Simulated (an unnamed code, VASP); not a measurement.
# Two plane-wave programs on YMg2O2

Contents of INCAR:

```
SYSTEM = YMg2O2
PREC     = Accurate       ! precision mode
ENCUT    = 520            ! plane-wave cutoff, eV
EDIFF    = 1E-7           ! SCF threshold, eV
ISMEAR   = 0              ! smearing method
SIGMA    = 0.1            ! smearing width, eV
LREAL    = .False.        ! projectors in reciprocal space
LASPH    = .True.         ! aspherical terms in the spheres
NELM     = 60             ! most SCF steps
ALGO     = Normal         ! electronic algorithm
ISIF     = 2              ! what is computed and relaxed
LWAVE    = .False.        ! write WAVECAR
LCHARG   = .False.        ! write CHGCAR
GGA      = PE             ! functional
NBANDS   = 22             ! bands
```

The input KPOINTS:

```
regular mesh
0
Gamma
  6 6 6
  0 0 0
```

The input POSCAR:

```
YMg2O2
1.0
   -1.9644827300      1.9644827300      4.7882435100
    1.9644827300     -1.9644827300      4.7882435100
    1.9644827300      1.9644827300     -4.7882435100
Y Mg O
1 2 2
Direct
    0.0000000000      0.0000000000      0.0000000000
    0.3779999900      0.3779999900      0.0000000000
    0.6220000100      0.6220000100      0.0000000000
    0.7500000000      0.2500000000      0.5000000000
    0.2500000000      0.7500000000      0.5000000000
```

Input for the unnamed code:

```yaml
crystal:
  lattice:
    - [-1.96448273, 1.96448273, 4.78824351]
    - [1.96448273, -1.96448273, 4.78824351]
    - [1.96448273, 1.96448273, -4.78824351]
  atoms:
    - { symbol: "Y", position: [0.0, 0.0, 0.0] }
    - { symbol: Mg, position: [0.37799999, 0.37799999, 0.0] }
    - { symbol: Mg, position: [0.62200001, 0.62200001, 0.0] }
    - { symbol: O, position: [0.75, 0.25, 0.5] }
    - { symbol: O, position: [0.25, 0.75, 0.5] }
basis:
  ecutwfc: 420
kpoints:
  mp_grid: { grid: [6, 6, 6] }
hamiltonian:
  xc: pbe
scf:
  occupations: { method: gaussian, width: 0.1 }
  lower_state_search: "off"
output:
  forces: true
  stress: true
  eigenvalues: true
```

Change from the starting cell: species swapped into the ErSi2Ru2 type (I4/mmm, No. 139).

Alike in both runs: task single point; functional PBE; k mesh 6 × 6 × 6; occupations gaussian, width 0.1 eV; no spin polarisation.

```csv
,VASP,unnamed code
version,VASP 6.6.1,unnamed code
potentials or method,"VASP PAW PBE potentials, release 64 (Y_sv, Mg, O)","scalar-relativistic, plane waves, PAW"
plane-wave cutoff (eV),520,420
valence electrons in the cell,27,43
```

The unnamed code gave:

| Property | Result |
| --- | --- |
| gap on the k mesh at the Fermi level (eV) | none |
| pressure (GPa) | -1.6 |
| traceless stress, the component that is largest in VASP (GPa) | -12.82 |
| rms of the force components (eV/Å) | 2.442 |

**Question.** Which values does VASP return?

**Answer.** gap on the k mesh at the Fermi level (eV): none; pressure (GPa): -1.7; traceless stress, the component that is largest in VASP (GPa): -12.84; rms of the force components (eV/Å): 2.465.

Atom by atom the forces differ by 0.023 eV/Å (rms over components). A gap of «none» marks a metal or a gap that the smearing closes. The functional is the same, so the differences come from potentials, cutoffs and numerics. VASP's potentials hold 27 valence electrons a cell and the unnamed code's 43, so a difference there can come from the potentials and not from the codes.

The k mesh is coarse, so the values compare programs but aren't converged.

Run times:

- unnamed code: 3.6 s of wall time on 1 thread of an Arm Neoverse V2, started by `dft run input.yaml --threads 1 --pin off --max-ram 2560MiB --backend cpu --events-out ev --progress --plain --runs-dir out`.

Each run was timed once on a host shared with other jobs, which can slow it. A run may also have computed things that aren't shown. The unnamed code was a development build.
